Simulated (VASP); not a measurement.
# Si (I4_1/amd) in VASP: single point with PBEsol

Aim: the single point of Si with PBEsol.

Everything below comes from runs of VASP 6.6.1. Logs are shortened: lines on timing, memory, paths and dates and some standing lists are left out, and cuts for length are marked.

### 1 The cell of the first run

It takes space group I4_1/amd (No. 141, tetragonal). The conventional cell has a = 3.881 Å, b = 3.881 Å, c = 5.390 Å, α = 90.00°, β = 90.00°, γ = 90.00°. Within 3.1 Å of Si (site symmetry -4m2) lie 4 Si at 2.36 Å.

### 2 Single point, PBEsol

File INCAR:

```
SYSTEM = Si
ALGO = Normal
EDIFF = 1E-6
ENCUT = 500
GGA = PS
GGA_COMPAT = .FALSE.
ISIF = 2
ISMEAR = 0
LASPH = .TRUE.
LCHARG = .FALSE.
LREAL = .FALSE.
LWAVE = .FALSE.
NBANDS = 11
NELM = 120
PREC = Accurate
SIGMA = 0.01
```

File KPOINTS:

```
k-points
0
G
  10 10 10
  0 0 0
```

File POSCAR:

```
Si
1.0
    0.0000000000      2.7439987351      2.6951656508
    2.7439987351      0.0000000000      2.6951656508
    2.7439987351      2.7439987351      0.0000000000
Si
2
Direct
    0.0000000000      0.0000000000      0.0000000000
    0.2500000000      0.2500000000      0.2500000000
```

Potentials or basis: VASP PAW PBE potentials, release 64 (Si).

The run is started by

```
cat potpaw_PBE.64/Si/POTCAR > POTCAR
mpirun -np 1 vasp_std > vasp.out
```

OUTCAR:

```text
SYSTEM = Si
   EDIFF = 1E-6
   ENCUT = 500
   GGA = PS
   ISIF = 2
   ISMEAR = 0
   LASPH = .TRUE.
   LREAL = .FALSE.
   NELM = 120
   PREC = Accurate

 ion  position               nearest neighbor table
   1  0.000  0.000  0.000-   2 2.36   2 2.36   2 2.36   2 2.36
   2  0.250  0.250  0.250-   1 2.36   1 2.36   1 2.36   1 2.36

  LATTYP: Found a body centered tetragonal cell.
 ALAT       =     3.8806002263
 C/A-ratio  =     1.3890457628

  Lattice vectors:

 A1 = (   0.0000000000,  -2.7439987351,  -2.6951656508)
 A2 = (   0.0000000000,   2.7439987351,  -2.6951656508)
 A3 = (   2.7439987351,   0.0000000000,   2.6951656508)

Analysis of symmetry for initial positions (statically):
=====================================================================
 Subroutine PRICEL returns:
 Original cell was already a primitive cell.

 Routine SETGRP: Setting up the symmetry group for a
 body centered tetragonal supercell.

 Subroutine GETGRP returns: Found 16 space group operations
 (whereof  8 operations were pure point group operations)
 out of a pool of 16 trial point group operations.

The static configuration has the point symmetry D_2d.
 The point group associated with its full space group is D_4h.

Analysis of symmetry for dynamics (positions and initial velocities):
=====================================================================
 Subroutine PRICEL returns:
 Original cell was already a primitive cell.

 Routine SETGRP: Setting up the symmetry group for a
 body centered tetragonal supercell.

 Subroutine GETGRP returns: Found 16 space group operations
 (whereof  8 operations were pure point group operations)
 out of a pool of 16 trial point group operations.

The dynamic configuration has the point symmetry D_2d.
 The point group associated with its full space group is D_4h.

 Subroutine INISYM returns: Found 16 space group operations
 (whereof  8 operations are pure point group operations),
 and found     1 'primitive' translations

----------------------------------------------------------------------------------------

                                     Primitive cell

  volume of cell :      40.5867

  direct lattice vectors                    reciprocal lattice vectors
     0.000000000  2.743998735  2.695165651    -0.182215827  0.182215827  0.185517354
     2.743998735  0.000000000  2.695165651     0.182215827 -0.182215827  0.185517354
     2.743998735  2.743998735  0.000000000     0.182215827  0.182215827 -0.185517354

  length of vectors
[... 90 lines left out ...]
   POTIM  = 0.5000    time-step for ionic-motion
   TEBEG  =    0.0;   TEEND  =   0.0 temperature during run
   PSTRESS=    0.0 pullay stress
   NELECT =       8.0000    total number of electrons
   NUPDOWN=      -1.0000    fix difference up-down
   EMIN   =  10.00;   EMAX   =-10.00  energy-range for DOS
   EFERMI =   0.00;   METHOD = LEGACY
   ISMEAR =     0;   SIGMA  =   0.01  broadening in eV -4-tet -1-fermi 0-gaus
   EFERMI_NEDOS =   21; number of points for ismear=-14 and -15
   IALGO  =     38    algorithm
   IMIX   =      4    mixing-type and parameters
     AMIX     =   0.40;   BMIX     =  1.00
     AMIX_MAG =   1.60;   BMIX_MAG =  1.00
  volume/ion in A,a.u.               =      20.29       136.95
  Fermi-wavevector in a.u.,A,eV,Ry     =   0.952746  1.800429 12.350344  0.907725
  Thomas-Fermi vector in A             =   2.081337
   LORBIT       =      0    0 simple, 1 ext, 2 COOP (PROOUT), +10 PAW based schemes
   GGA     = PS    functional components
   LHFCALC =     F    Hartree Fock is set to
   AEXX    =    0.0000 exact exchange contribution
   IVDW    =     0    specifies the selected vdW correction
   LEPSILON=     F    determine dielectric tensor
   LRPA    =     F    only Hartree local field effects (RPA)
 non-spin polarized calculation
 Gauss-broadening in eV      SIGMA  =   0.01
  energy-cutoff  :      500.00
  volume of cell :       40.59
 maximum number of plane-waves:      1043
   NGX = 13   NGY = 13   NGZ = 15

 number of electron       8.0000000 magnetization

 Free energy of the ion-electron system (eV)
  ---------------------------------------------------
  ext. energy  EPLUGINS =         0.00000000
  ---------------------------------------------------
  free energy    TOTEN  =       -11.48880740 eV

  energy without entropy =      -11.48880740  energy(sigma->0) =      -11.48880740

 E-fermi :   5.8382     XC(G=0):  -9.5022

 val. band max:        5.7363188517   @ k =   0.0000   0.0000   0.0000
 cond. band min:       6.0374331848   @ k =   0.4000   0.4000   0.0000
 fundamental gap:      0.3011143330
 Fermi energy:         5.8381858857

 k-point     1 :       0.0000    0.0000    0.0000
  band No.  band energies     occupation
      1      -6.2432      2.00000
      2       5.6137      2.00000
      3       5.6137      2.00000
      4       5.7363      2.00000
      5       8.1247      0.00000
      6       8.1891      0.00000
      7       8.1891      0.00000
      8       8.8207      0.00000
      9      13.1738      0.00000
     10      13.3102      0.00000
     11      13.4933      0.00000
[... 309 lines left out ...]
 k-point    24 :       0.4000    0.3000    0.0000
  band No.  band energies     occupation
      1      -4.0589      2.00000
      2       0.3082      2.00000
      3       2.7595      2.00000
      4       3.1481      2.00000
      5       6.5145      0.00000
      6       7.7412      0.00000
      7      12.5227      0.00000
      8      12.6084      0.00000
      9      16.0072      0.00000
     10      16.2985      0.00000
     11      17.6805      0.00000

 [... further k-points ...]

------------------------ aborting loop because EDIFF is reached ----------------------------------------

  FORCE on cell =-STRESS in cart. coord.  units (eV):
  Direction    XX          YY          ZZ          XY          YZ          ZX
  --------------------------------------------------------------------------------------
  -------------------------------------------------------------------------------------
  Total       -0.3900857     -0.3900857      0.0249278      0.0000000     -0.0000000     -0.0000000
  in kB      -15.3988168    -15.3988168      0.9840385      0.0000000     -0.0000000     -0.0000000
  external PRESSURE =      -9.9378650 kB  Pullay stress =       0.0000000 kB

 VOLUME and BASIS-vectors are now :
 -----------------------------------------------------------------------------
  energy-cutoff  :      500.00
  volume of cell :       40.59
      direct lattice vectors                 reciprocal lattice vectors
     0.000000000  2.743998735  2.695165651    -0.182215827  0.182215827  0.185517354
     2.743998735  0.000000000  2.695165651     0.182215827 -0.182215827  0.185517354
     2.743998735  2.743998735  0.000000000     0.182215827  0.182215827 -0.185517354

 POSITION                                       TOTAL-FORCE (eV/Angst)
 -----------------------------------------------------------------------------------
      0.00000      0.00000      0.00000        -0.000000     -0.000000      0.000000
      1.37200      1.37200      1.34758         0.000000      0.000000      0.000000
 -----------------------------------------------------------------------------------
    total drift:                                0.000000      0.000000     -0.000000

  FREE ENERGIE OF THE ION-ELECTRON SYSTEM (eV)
  ---------------------------------------------------
  free  energy   TOTEN  =       -11.4888073970 eV

  energy  without entropy=      -11.4888073970  energy(sigma->0) =      -11.48880740
```

OSZICAR:

```text
N       E                     dE             d eps       ncg     rms          rms(c)
DAV:   1     0.489881549481E+01    0.48988E+01   -0.31058E+03  2244   0.545E+02
DAV:   2    -0.111839094604E+02   -0.16083E+02   -0.15339E+02  2951   0.814E+01
DAV:   3    -0.117000253335E+02   -0.51612E+00   -0.51458E+00  2850   0.121E+01
DAV:   4    -0.117039601883E+02   -0.39349E-02   -0.39344E-02  2703   0.137E+00
DAV:   5    -0.117039980610E+02   -0.37873E-04   -0.37872E-04  2896   0.124E-01    0.488E+00
DAV:   6    -0.115560816094E+02    0.14792E+00   -0.78317E-02  2567   0.112E+00    0.292E+00
DAV:   7    -0.114881351399E+02    0.67946E-01   -0.14108E-01  2576   0.159E+00    0.172E-01
DAV:   8    -0.114887300252E+02   -0.59489E-03   -0.56868E-03  2583   0.418E-01    0.798E-02
DAV:   9    -0.114887967407E+02   -0.66716E-04   -0.95979E-05  2842   0.640E-02    0.556E-02
DAV:  10    -0.114888075756E+02   -0.10835E-04   -0.98890E-06  2641   0.174E-02    0.588E-03
DAV:  11    -0.114888073970E+02    0.17858E-06   -0.69953E-07  2577   0.415E-03
   1 F= -.11488807E+02 E0= -.11488807E+02  d E =-.484343E-50
```

stdout:

```text
POSCAR found type information on POSCAR Si
 POSCAR found :  1 types and       2 ions
 scaLAPACK will be used
 -----------------------------------------------------------------------------
|                                                                             |
|                                                                             |
|     You enforced a specific xc type in the INCAR file but a different       |
|     I HOPE YOU KNOW WHAT YOU ARE DOING!                                     |
|                                                                             |
 -----------------------------------------------------------------------------

 LDA part: xc-table for (Slater+PW92), standard interpolation
 POSCAR, INCAR and KPOINTS ok, starting setup
 FFT: planning ... GRIDC
 FFT: planning ... GRID_SOFT
 FFT: planning ... GRID
 WAVECAR not read
 entering main loop
```

It took 58 s on 1 thread of Intel Xeon 8481C, shared host; peak memory 0.17 GiB.

What came out:

```yaml
Free_energy: -11.4888 eV
Pressure: -1.0 GPa
Band_gap_on_the_k_mesh: 0.30 eV (least direct gap 2.39 eV)
```

Caveat: the PAW data sets were made with another functional, which shifts forces and pressure a little. A k mesh can miss the band edges.
